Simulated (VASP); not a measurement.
# TiNi (R3m) in VASP: notebook

The runs below take TiNi through single point, with PBEsol.

Program: VASP 6.6.1. These are calculated values, not measurements. Logs are shortened: lines on timing, memory, paths and dates and some standing lists are left out, and cuts for length are marked.

## 1. The cell of the first run

Symmetry: R3m, No. 160, trigonal system. Conventional cell: a = 4.264 Å, b = 4.264 Å, c = 5.222 Å, α = 90.00°, β = 90.00°, γ = 120.00°. Ti (site symmetry 3m) has 8 Ni at 2.11 to 3.11 Å and 6 Ti at 3.01 to 3.02 Å within 3.2 Å. Within 3.2 Å of Ni (site symmetry 3m) lie 8 Ti at 2.11 to 3.11 Å and 6 Ni at 3.02 Å.

## 2. Single point, PBEsol, collinear spin, ferromagnetic start

Contents of INCAR:

```
ALGO = Normal ; EDIFF = 1E-6
ENCUT = 520 ; GGA = PS
ISIF = 2 ; ISMEAR = 0
ISPIN = 2 ; LASPH = True
LCHARG = False ; LMAXMIX = 4
LORBIT = 11 ; LREAL = False
LWAVE = False ; MAGMOM = 0.31 0.25
NBANDS = 22 ; NELM = 150
PREC = Accurate ; SIGMA = 0.15
```

Contents of KPOINTS:

```
k-points
0
Gamma
  16 16 16
```

Contents of POSCAR:

```
TiNi
1.0
    3.0150000000      0.0000000000      0.0000000000
    0.0000000000      3.0150000000      0.0000000000
    0.0000000000      0.0000000000      3.0150000000
Ti Ni
1 1
Direct
    0.5957463133      0.5957463133      0.5957463133
    0.0000000000      0.0000000000      0.0000000000
```

Potentials or basis: VASP PAW PBE potentials, release 64 (Ti_sv, Ni).

Run with:

```bash
> cat potpaw_PBE.64/Ti_sv/POTCAR potpaw_PBE.64/Ni/POTCAR > POTCAR
> mpirun -np 1 vasp_std > vasp.out
```

OUTCAR:

```text
EDIFF = 1E-6
   ENCUT = 520
   GGA = PS
   ISIF = 2
   ISMEAR = 0
   ISPIN = 2
   LASPH = True
   LORBIT = 11
   LREAL = False
   NELM = 150
   PREC = Accurate

 ion  position               nearest neighbor table
   1  0.596  0.596  0.596-   2 2.11   2 2.49   2 2.49   2 2.49   2 2.82   2 2.82   2 2.82
   2  0.000  0.000  0.000-   1 2.11   1 2.49   1 2.49   1 2.49   1 2.82   1 2.82   1 2.82

  LATTYP: Found a simple cubic cell.
 ALAT       =     3.0150000000

  Lattice vectors:

 A1 = (   3.0150000000,   0.0000000000,   0.0000000000)
 A2 = (   0.0000000000,   3.0150000000,   0.0000000000)
 A3 = (   0.0000000000,   0.0000000000,   3.0150000000)

Analysis of symmetry for initial positions (statically):
=====================================================================
 Subroutine PRICEL returns:
 Original cell was already a primitive cell.

 Routine SETGRP: Setting up the symmetry group for a
 simple cubic supercell.

 Subroutine GETGRP returns: Found  6 space group operations
 (whereof  6 operations were pure point group operations)
 out of a pool of 48 trial point group operations.

The static configuration has the point symmetry C_3v.

Analysis of symmetry for dynamics (positions and initial velocities):
=====================================================================
 Subroutine PRICEL returns:
 Original cell was already a primitive cell.

 Routine SETGRP: Setting up the symmetry group for a
 simple cubic supercell.

 Subroutine GETGRP returns: Found  6 space group operations
 (whereof  6 operations were pure point group operations)
 out of a pool of 48 trial point group operations.

The dynamic configuration has the point symmetry C_3v.

Analysis of structural, dynamic, and magnetic symmetry:
=====================================================================
 Subroutine PRICEL returns:
 Original cell was already a primitive cell.

 Routine SETGRP: Setting up the symmetry group for a
 simple cubic supercell.

 Subroutine GETGRP returns: Found  6 space group operations
 (whereof  6 operations were pure point group operations)
 out of a pool of 48 trial point group operations.

The overall configuration has the point symmetry C_3v.

 Subroutine INISYM returns: Found  6 space group operations
 (whereof  6 operations are pure point group operations),
 and found     1 'primitive' translations

----------------------------------------------------------------------------------------

                                     Primitive cell

  volume of cell :      27.4070

  direct lattice vectors                    reciprocal lattice vectors
     3.015000000  0.000000000  0.000000000     0.331674959  0.000000000  0.000000000
     0.000000000  3.015000000  0.000000000     0.000000000  0.331674959  0.000000000
     0.000000000  0.000000000  3.015000000     0.000000000  0.000000000  0.331674959
[... 113 lines left out ...]
   LEPSILON=     F    determine dielectric tensor
   LRPA    =     F    only Hartree local field effects (RPA)
 spin polarized calculation
 Gauss-broadening in eV      SIGMA  =   0.15
  energy-cutoff  :      520.00
  volume of cell :       27.41
 maximum number of plane-waves:       756
   NGX = 11   NGY = 11   NGZ = 11

 number of electron      21.9999997 magnetization      -0.0001517

 number of electron      21.9999997 magnetization       0.0000078

 Free energy of the ion-electron system (eV)
  ---------------------------------------------------
  ext. energy  EPLUGINS =         0.00000000
  ---------------------------------------------------
  free energy    TOTEN  =       -14.69820943 eV

  energy without entropy =      -14.66738832  energy(sigma->0) =      -14.68279887

 E-fermi :   9.1005     XC(G=0): -12.4443

 val. band max:        9.0991424317   @ k =   0.2500   0.0625   0.0625
 cond. band min:       9.1025582064   @ k =   0.3750   0.3125   0.2500
 fundamental gap:      0.0034157747
 Fermi energy:         9.1004637588

 spin component 1

 k-point     1 :       0.0000    0.0000    0.0000
  band No.  band energies     occupation
      1     -47.7159      1.00000
      2     -23.9889      1.00000
      3     -23.9249      1.00000
      4     -23.9249      1.00000
      5       1.5107      1.00000
      6       5.1558      1.00000
[... 589 lines left out ...]
     21      25.5492      0.00000
     22      27.0447      0.00000

 [... further k-points ...]

 spin component 2

 k-point     1 :       0.0000    0.0000    0.0000
  band No.  band energies     occupation
      1     -47.7159      1.00000
      2     -23.9889      1.00000
      3     -23.9249      1.00000
      4     -23.9249      1.00000
      5       1.5107      1.00000
      6       5.1557      1.00000
[... 589 lines left out ...]
     21      25.5492      0.00000
     22      27.0447      0.00000

 [... further k-points ...]

------------------------ aborting loop because EDIFF is reached ----------------------------------------

  FORCE on cell =-STRESS in cart. coord.  units (eV):
  Direction    XX          YY          ZZ          XY          YZ          ZX
  --------------------------------------------------------------------------------------
  -------------------------------------------------------------------------------------
  Total        0.9054950      0.9054950      0.9054950      1.0090002      1.0090002      1.0090002
  in kB       52.9339964     52.9339964     52.9339964     58.9847703     58.9847703     58.9847703
  external PRESSURE =      52.9339964 kB  Pullay stress =       0.0000000 kB

 VOLUME and BASIS-vectors are now :
 -----------------------------------------------------------------------------
  energy-cutoff  :      520.00
  volume of cell :       27.41
      direct lattice vectors                 reciprocal lattice vectors
     3.015000000  0.000000000  0.000000000     0.331674959  0.000000000  0.000000000
     0.000000000  3.015000000  0.000000000     0.000000000  0.331674959  0.000000000
     0.000000000  0.000000000  3.015000000     0.000000000  0.000000000  0.331674959

 POSITION                                       TOTAL-FORCE (eV/Angst)
 -----------------------------------------------------------------------------------
      1.79618      1.79618      1.79618        -1.411008     -1.411008     -1.411008
      0.00000      0.00000      0.00000         1.411008      1.411008      1.411008
 -----------------------------------------------------------------------------------
    total drift:                               -0.000286     -0.000286     -0.000287

  FREE ENERGIE OF THE ION-ELECTRON SYSTEM (eV)
  ---------------------------------------------------
  free  energy   TOTEN  =       -14.6982094280 eV

  energy  without entropy=      -14.6673883158  energy(sigma->0) =      -14.68279887

 total charge

# of ion       s       p       d       tot
------------------------------------------
    1        2.258   6.170   1.939  10.367
    2        0.620   0.490   8.362   9.472
--------------------------------------------------
tot          2.878   6.661  10.301  19.839

 magnetization (x)

# of ion       s       p       d       tot
------------------------------------------
    1        0.000   0.000  -0.000  -0.000
    2       -0.000  -0.000  -0.000  -0.000
--------------------------------------------------
tot          0.000  -0.000  -0.000  -0.000
```

OSZICAR:

```text
N       E                     dE             d eps       ncg     rms          rms(c)
DAV:   1     0.184311154143E+03    0.18431E+03   -0.10112E+04 37912   0.127E+03
DAV:   2    -0.197774749332E+00   -0.18451E+03   -0.17617E+03 37044   0.320E+02
DAV:   3    -0.162986813777E+02   -0.16101E+02   -0.15634E+02 57080   0.908E+01
DAV:   4    -0.169345816047E+02   -0.63590E+00   -0.63370E+00 39544   0.159E+01
DAV:   5    -0.169529294013E+02   -0.18348E-01   -0.18345E-01 44864   0.261E+00    0.142E+01
DAV:   6    -0.153826667989E+02    0.15703E+01   -0.87855E+00 41962   0.447E+01    0.772E+00
DAV:   7    -0.159465984011E+02   -0.56393E+00   -0.95964E+00 45374   0.363E+01    0.149E+01
DAV:   8    -0.147032240562E+02    0.12434E+01   -0.72152E+00 42464   0.245E+01    0.170E+00
DAV:   9    -0.147131247647E+02   -0.99007E-02   -0.24696E-01 53976   0.501E+00    0.170E+00
DAV:  10    -0.146985749294E+02    0.14550E-01   -0.53876E-02 47950   0.270E+00    0.471E-01
DAV:  11    -0.146983041085E+02    0.27082E-03   -0.21185E-03 54656   0.406E-01    0.215E-01
DAV:  12    -0.146982256510E+02    0.78458E-04   -0.10129E-03 42834   0.286E-01    0.480E-02
DAV:  13    -0.146982168114E+02    0.88397E-05   -0.90694E-05 43176   0.875E-02    0.295E-02
DAV:  14    -0.146982128566E+02    0.39547E-05   -0.52861E-06 40494   0.244E-02    0.190E-02
DAV:  15    -0.146982099339E+02    0.29227E-05   -0.55751E-06 38880   0.214E-02    0.616E-03
DAV:  16    -0.146982094280E+02    0.50596E-06   -0.55262E-07 19096   0.653E-03
   1 F= -.14698209E+02 E0= -.14682799E+02  d E =-.308211E-01  mag=    -0.0000
```

stdout:

```text
POSCAR found type information on POSCAR TiNi
 POSCAR found :  2 types and       2 ions
 scaLAPACK will be used
 -----------------------------------------------------------------------------
|                                                                             |
|                                                                             |
|     You enforced a specific xc type in the INCAR file but a different       |
|     I HOPE YOU KNOW WHAT YOU ARE DOING!                                     |
|                                                                             |
 -----------------------------------------------------------------------------

 LDA part: xc-table for (Slater+PW92), standard interpolation
 POSCAR, INCAR and KPOINTS ok, starting setup
 FFT: planning ... GRIDC
 FFT: planning ... GRID_SOFT
 FFT: planning ... GRID
 WAVECAR not read
 entering main loop
```

Run time: 3.9 min. Hardware: 1 thread of Intel Xeon 6975P-C (Granite Rapids), shared host; peak memory 0.46 GiB.

Results:

- Free energy: -14.6982 eV
- Pressure: 5.3 GPa
- Largest force: 2.444 eV/Å
- Band gap on the k mesh: zero (filled and empty bands overlap)
- Net moment: 0.00 μB per cell
- Valence electrons inside the program's atomic spheres: Ti 10.37; Ni 9.47

Forces on the atoms (eV/Å):
```
Ti  -1.411 -1.411 -1.411
Ni   1.411  1.411  1.411
```

Caveat: the cell differs from its parent crystal (all Ti atoms moved -0.500 Å, as atom 1 towards its neighbour atom 2 (Ni) at 2.611 Å); the cell stands under pressure; the PAW data sets were made with another functional, which shifts forces and pressure a little.

(Continued in part 2 of 2.)
